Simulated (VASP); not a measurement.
NaCl: single point with PBEsol

Crystal: NaCl.

```
CELL_PARAMETERS angstrom
0.00000 2.30516 2.30516
2.30516 0.00000 2.30516
2.30516 2.30516 0.00000
ATOMIC_POSITIONS crystal
Na 0.00000 0.00000 0.00000
Cl 0.50000 0.50000 0.50000
```

* Program: VASP 6.6.1
* Task: single point
* Functional: PBEsol
* Potentials or basis: VASP PAW PBE potentials, release 64 (Na_pv, Cl)
* Cutoff: 500 eV
* k mesh: 12 × 12 × 12
* Occupations: gaussian, width 0.02 eV
* Spin: no spin polarisation
* Dipole correction: no
* Further INCAR settings: ALGO = Normal; EDIFF = 1e-06; NBANDS = 14

```json
{
  "Pressure": "60.8 GPa",
  "Band gap on the k mesh": "6.22 eV (least direct gap 7.70 eV)"
}
```

Levels at points of the mesh, in eV from the valence-band top:
```
           k point  band 5  band 6  band 7  band 8  band 9  band 10
(0.00, 0.00, 0.00)    0.00    0.00    0.00    8.55   10.79    10.79
(0.50, 0.00, 0.00)   -4.78   -0.94   -0.94    7.71   11.88    11.88
(0.50, 0.50, 0.00)   -4.02   -1.49   -1.49    6.22    8.96    16.43
```

Wall time 11 s on 1 thread of Intel Xeon 8481C, on a shared host, peak memory 0.15 GiB.

Caveat: the cell stands under pressure; the PAW data sets were made with another functional, which shifts forces and pressure a little. A k mesh can miss the band edges.
